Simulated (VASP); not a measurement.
# Cr (Fm-3m) in VASP: a series of runs, part 2 of 2

VASP 6.6.1. Earlier steps stand in the parts before.

**3. Single point, RPBE (volume scaled by 1.04)**

The input, INCAR:

```
ALGO = Normal
EDIFF = 1E-6
ENCUT = 520
GGA = RP
ISIF = 2
ISMEAR = -1
LASPH = T
LCHARG = F
LREAL = F
LWAVE = F
NBANDS = 12
NELM = 80
PREC = Accurate
SIGMA = 0.1
```

The input, KPOINTS:

```
k-points
0
Gamma
  17 17 17
```

The input, POSCAR:

```
Cr
1.0
    0.0000000000      1.8492328896      1.8492328896
    1.8492328896      0.0000000000      1.8492328896
    1.8492328896      1.8492328896      0.0000000000
Cr
1
Direct
    0.0000000000      0.0000000000      0.0000000000
```

Potentials or basis: VASP PAW PBE potentials, release 64 (Cr_pv).

Command:

```bash
$ cat potpaw_PBE.64/Cr_pv/POTCAR > POTCAR
$ mpirun -np 1 vasp_std > vasp.out
```

OUTCAR:

```text
EDIFF = 1E-6
   ENCUT = 520
   GGA = RP
   ISIF = 2
   ISMEAR = -1
   LASPH = T
   LREAL = F
   NELM = 80
   PREC = Accurate

 ion  position               nearest neighbor table
   1  0.000  0.000  0.000-

  LATTYP: Found a face centered cubic cell.
 ALAT       =     3.6984657792

  Lattice vectors:

 A1 = (   0.0000000000,   1.8492328896,   1.8492328896)
 A2 = (   1.8492328896,   0.0000000000,   1.8492328896)
 A3 = (   1.8492328896,   1.8492328896,   0.0000000000)

Analysis of symmetry for initial positions (statically):
[... 529 lines left out ...]
      6       9.4699      1.67642
      7       9.4709      1.67368
      8      10.6100      0.00012
      9      10.9016      0.00001
     10      17.1276      0.00000
     11      28.5540      0.00000
     12      30.2962      0.00000

 [... further k-points ...]
[... 5 lines left out ...]
  --------------------------------------------------------------------------------------
  -------------------------------------------------------------------------------------
  Total       -0.6621416     -0.6621416     -0.6621416      0.0000000     -0.0000000      0.0000000
  in kB      -83.8796559    -83.8796559    -83.8796559      0.0000000     -0.0000000      0.0000000
  external PRESSURE =     -83.8796559 kB  Pullay stress =       0.0000000 kB

 VOLUME and BASIS-vectors are now :
 -----------------------------------------------------------------------------
  energy-cutoff  :      520.00
  volume of cell :       12.65
      direct lattice vectors                 reciprocal lattice vectors
     0.000000000  1.849232890  1.849232890    -0.270382385  0.270382385  0.270382385
     1.849232890  0.000000000  1.849232890     0.270382385 -0.270382385  0.270382385
     1.849232890  1.849232890  0.000000000     0.270382385  0.270382385 -0.270382385

 POSITION                                       TOTAL-FORCE (eV/Angst)
 -----------------------------------------------------------------------------------
      0.00000      0.00000      0.00000        -0.000000     -0.000000      0.000000
 -----------------------------------------------------------------------------------
    total drift:                               -0.000000     -0.000000     -0.000000

  FREE ENERGIE OF THE ION-ELECTRON SYSTEM (eV)
  ---------------------------------------------------
  free  energy   TOTEN  =        -8.6189732755 eV

  energy  without entropy=       -8.5559159006  energy(sigma->0) =       -8.58744459
```

stdout:

```text
POSCAR found type information on POSCAR Cr
 POSCAR found :  1 types and       1 ions
 scaLAPACK will be used
 -----------------------------------------------------------------------------
|                                                                             |
|                                                                             |
|     You enforced a specific xc type in the INCAR file but a different       |
|     I HOPE YOU KNOW WHAT YOU ARE DOING!                                     |
|                                                                             |
 -----------------------------------------------------------------------------

 LDA part: xc-table for (Slater+PW92), standard interpolation
 POSCAR, INCAR and KPOINTS ok, starting setup
 FFT: planning ... GRIDC
 FFT: planning ... GRID_SOFT
 FFT: planning ... GRID
 WAVECAR not read
 entering main loop
```

It took 21 s on 1 thread of AMD EPYC 7R43 (Zen 3), shared host; peak memory 0.1 GiB.

What came out:

```yaml
Free_energy: -8.6190 eV
Pressure: -8.4 GPa
Band_gap_on_the_k_mesh: zero (band 6 reaches 11.91 eV, above the bottom of band 7 at 9.24 eV)
```

Levels at points of the mesh, in eV from the Fermi level:
| k point | band 4 | band 5 | band 6 | band 7 | band 8 | band 9 |
| --- | --- | --- | --- | --- | --- | --- |
| (0.00, 0.00, 0.00) | -7.31 | -0.40 | -0.40 | -0.40 | 1.22 | 1.22 |

Caveat: the cell differs from its parent crystal (volume scaled by 1.04); the PAW data sets were made with another functional, which shifts forces and pressure a little; the run has no spin polarisation.

**4. Single point, RPBE (volume scaled by 1.08)**

The input, INCAR:

```
PREC = Accurate
ENCUT = 520
EDIFF = 1E-6
ISMEAR = -1
SIGMA = 0.1
LREAL = False
LASPH = True
NELM = 80
ALGO = Normal
ISIF = 2
LWAVE = False
LCHARG = False
GGA = RP
NBANDS = 12
```

The input, KPOINTS:

```
Automatic mesh
0
Gamma
  17 17 17
```

The input, POSCAR:

```
Cr
1.0
    0.0000000000      1.8726433861      1.8726433861
    1.8726433861      0.0000000000      1.8726433861
    1.8726433861      1.8726433861      0.0000000000
Cr
1
Direct
    0.0000000000      0.0000000000      0.0000000000
```

Command:

```bash
$ cat potpaw_PBE.64/Cr_pv/POTCAR > POTCAR
$ mpirun -np 1 vasp_std > vasp.out
```

Wall time 20 s (1 thread of AMD EPYC 7R43 (Zen 3), shared host); peak memory 0.11 GiB.

The run converged. Its results:

```
Free energy            : -8.5837 eV
Pressure               : -14.8 GPa
Band gap on the k mesh : zero (band 6 reaches 11.31 eV, above the bottom of band 7 at 8.78 eV)
```

Levels at points of the mesh, in eV from the Fermi level:
```
           k point  band 2  band 3  band 4  band 5  band 6  band 7  band 8  band 9  band 10  band 11
(0.00, 0.00, 0.00)  -42.62  -42.62   -7.17   -0.38   -0.38   -0.38    1.15    1.15     7.46    19.10
```

Caveat: the cell differs from its parent crystal (volume scaled by 1.08); the PAW data sets were made with another functional, which shifts forces and pressure a little; the run has no spin polarisation. Spin polarisation is off, so any magnetic state and its effect on volume and gap are missing.

**5. Single point, RPBE (volume scaled by 1.12)**

The input, INCAR:

```
SYSTEM = Cr
PREC     = Accurate       ! precision mode
ENCUT    = 520            ! plane-wave cutoff, eV
EDIFF    = 1E-6           ! SCF threshold, eV
ISMEAR   = -1             ! smearing method
SIGMA    = 0.1            ! smearing width, eV
LREAL    = .False.        ! projectors in reciprocal space
LASPH    = .True.         ! aspherical terms in the spheres
NELM     = 60             ! most SCF steps
ALGO     = Normal         ! electronic algorithm
ISIF     = 2              ! what is computed and relaxed
LWAVE    = .False.        ! write WAVECAR
LCHARG   = .False.        ! write CHGCAR
GGA      = RP             ! functional
NBANDS   = 12             ! bands
```

The input, KPOINTS:

```
Automatic mesh
0
Gamma
  17 17 17
  0 0 0
```

The input, POSCAR:

```
Cr
1.0
    0.0000000000      1.8954827515      1.8954827515
    1.8954827515      0.0000000000      1.8954827515
    1.8954827515      1.8954827515      0.0000000000
Cr
1
Direct
    0.0000000000      0.0000000000      0.0000000000
```

Command:

```bash
$ cat potpaw_PBE.64/Cr_pv/POTCAR > POTCAR
$ mpirun -np 1 vasp_std > vasp.out
```

Wall time 20 s (1 thread of AMD EPYC 7R43 (Zen 3), shared host); peak memory 0.11 GiB.

The run converged. Its results:

* Free energy: -8.5308 eV
* Pressure: -20.0 GPa
* Band gap on the k mesh: zero (band 6 reaches 10.75 eV, above the bottom of band 7 at 8.36 eV)

Levels at points of the mesh, in eV from the Fermi level:
| k point | band 4 | band 5 | band 6 | band 7 | band 8 | band 9 |
| --- | --- | --- | --- | --- | --- | --- |
| (0.00, 0.00, 0.00) | -7.04 | -0.36 | -0.36 | -0.36 | 1.10 | 1.10 |

Caveat: the cell differs from its parent crystal (volume scaled by 1.12); the PAW data sets were made with another functional, which shifts forces and pressure a little; the run has no spin polarisation. Spin polarisation is off, so any magnetic state and its effect on volume and gap are missing.

**6. Relaxation of cell and atoms, RPBE**

This run uses another cell than the first one, of 11.99 Å³/atom, 0.986 times its volume.

The input, INCAR:

```
  PREC = Accurate
  ENCUT = 600
  EDIFF = 1E-6
  ISMEAR = -1
  SIGMA = 0.1
  LREAL = F
  LASPH = T
  NELM = 80
  ALGO = Normal
  ISIF = 3
  LWAVE = F
  LCHARG = F
  GGA = RP
  IBRION = 2
  NSW = 80
  EDIFFG = -0.01
```

The input, KPOINTS:

```
Automatic mesh
0
Gamma
  15 15 15
```

The input, POSCAR:

```
Cr
1.0
    0.0000000000      1.8167431579      1.8167431579
    1.8167431579      0.0000000000      1.8167431579
    1.8167431579      1.8167431579      0.0000000000
Cr
1
Direct
    0.0000000000      0.0000000000      0.0000000000
```

Potentials or basis: VASP PAW PBE potentials, release 64 (Cr_pv).

Command:

```bash
$ cat potpaw_PBE.64/Cr_pv/POTCAR > POTCAR
$ mpirun -np 1 vasp_std > vasp.out
```

It took 43 s on 1 thread of AMD EPYC 7R43 (Zen 3), shared host; peak memory 0.13 GiB.

It converged, with:

```yaml
Free_energy: -8.6318 eV
Relaxed_volume: 12.14 Å³/atom
Relaxed_cell: a = 2.580 Å, b = 2.580 Å, c = 2.580 Å, α = 60.00°, β = 60.00°, γ = 60.00°
Space_group_after_relaxing_to_0.05_Å: Fm-3m (No. 225)
Energy_gained_by_relaxing: 1.3 meV/atom
Ionic_steps: 3
Pressure_after_relaxing: 0.0 GPa
Band_gap_on_the_k_mesh: zero (band 6 reaches 12.57 eV, above the bottom of band 7 at 9.74 eV)
```

Step by step:
```csv
step,energy change (eV),largest force (eV/Å),pressure (GPa),volume (Å³)
1,0.0000,0.0000,2.77,11.99
2,0.0013,0.0000,-3.75,12.36
3,-0.0013,0.0000,-0.02,12.14
```

Final structure:
```yaml
crystal:
  lattice:
    - [0.00000, 1.82424, 1.82424]
    - [1.82424, 0.00000, 1.82424]
    - [1.82424, 1.82424, 0.00000]
  atoms:
    - { symbol: Cr, position: [0.00000, 0.00000, 0.00000] }
```

Levels at points of the mesh, in eV from the Fermi level:
| k point | band 4 | band 5 | band 6 | band 7 | band 8 | band 9 |
| --- | --- | --- | --- | --- | --- | --- |
| (0.00, 0.00, 0.00) | -7.45 | -0.43 | -0.43 | -0.43 | 1.29 | 1.29 |

Caveat: the PAW data sets were made with another functional, which shifts forces and pressure a little; the run has no spin polarisation. Spin polarisation is off, so any magnetic state and its effect on volume and gap are missing.

**7. Summary**

```tsv
task	cell	k mesh	cutoff (eV)	gap on the mesh (eV)	pressure (GPa)
single point	a = 2.581 Å, angles 60.0°, 1 atom	17 × 17 × 17	520	none	-0.4
single point	a = 2.615 Å, angles 60.0°, 1 atom	17 × 17 × 17	520	none	-8.4
single point	a = 2.648 Å, angles 60.0°, 1 atom	17 × 17 × 17	520	none	-14.8
single point	a = 2.681 Å, angles 60.0°, 1 atom	17 × 17 × 17	520	none	-20.0
relaxation of cell and atoms	relaxed from a = 2.569 Å, angles 60.0°, 1 atom	15 × 15 × 15	600	none	0.0
```

Alike in all rows: level RPBE; potentials or basis VASP PAW PBE potentials, release 64 (Cr_pv); no spin polarisation; smearing fermi-dirac 0.1 eV.

Caveats: the PAW data sets were made with another functional, which shifts forces and pressure a little; the run has no spin polarisation.

Absolute energies hang on the potentials; compare differences alone.
